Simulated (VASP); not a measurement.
Here is a VASP 6.6.1 calculation.

The input INCAR:

```
  PREC = Accurate
  ENCUT = 520
  EDIFF = 1E-8
  ISMEAR = -1
  SIGMA = 0.02
  LREAL = F
  LASPH = T
  NELM = 120
  ALGO = Normal
  ISIF = 2
  LWAVE = F
  LCHARG = F
  GGA = PS
  LEFG = T
  NBANDS = 28
  GGA_COMPAT = F
```

KPOINTS

```
regular mesh
0
Gamma
  6 6 6
```

File POSCAR:

```
SrTiO3
1.0
    3.9052800000      0.0000000000      0.0000000000
    0.0000000000      3.9052800000      0.0000000000
    0.0000000000      0.0000000000      3.9052800000
Sr Ti O
1 1 3
Direct
    0.5000000000      0.5000000000      0.5000000000
    0.0000000000      0.0000000000      0.0000000000
    0.5000000000      0.0000000000      0.0000000000
    0.0000000000      0.5000000000      0.0000000000
    0.0000000000      0.0000000000      0.5000000000
```

Potentials or basis: VASP PAW PBE potentials, release 64 (Sr_sv, Ti_sv, O).

Command:

```bash
$ cat potpaw_PBE.64/Sr_sv/POTCAR potpaw_PBE.64/Ti_sv/POTCAR potpaw_PBE.64/O/POTCAR > POTCAR
$ mpirun -np 1 vasp_std > vasp.out
```

Q: Predict the band gap on the k mesh.

A: 1.80 eV (least direct gap 2.16 eV).

Q: What does it give for the pressure?

A: -1.3 GPa.

Electric field gradients, principal values (V/Å²):
```
atom   least  middle  greatest (by size)
1 Sr   0.000   0.000               0.000
2 Ti   0.000   0.000               0.000
 3 O  -4.674  -4.674               9.349
 4 O  -4.674  -4.674               9.349
 5 O  -4.674  -4.674               9.349
```

Caveat: without QUAD_EFG the Cq values of the log hold for a quadrupole moment of 1 mb, not for the nuclei; the PAW data sets were made with another functional, which shifts forces and pressure a little. A k mesh can miss the band edges.

Timing: the VASP run behind this (5 atoms in its input) needed 44 s of wall time on one MPI rank of Intel Xeon 8481C. The host was shared with other jobs.
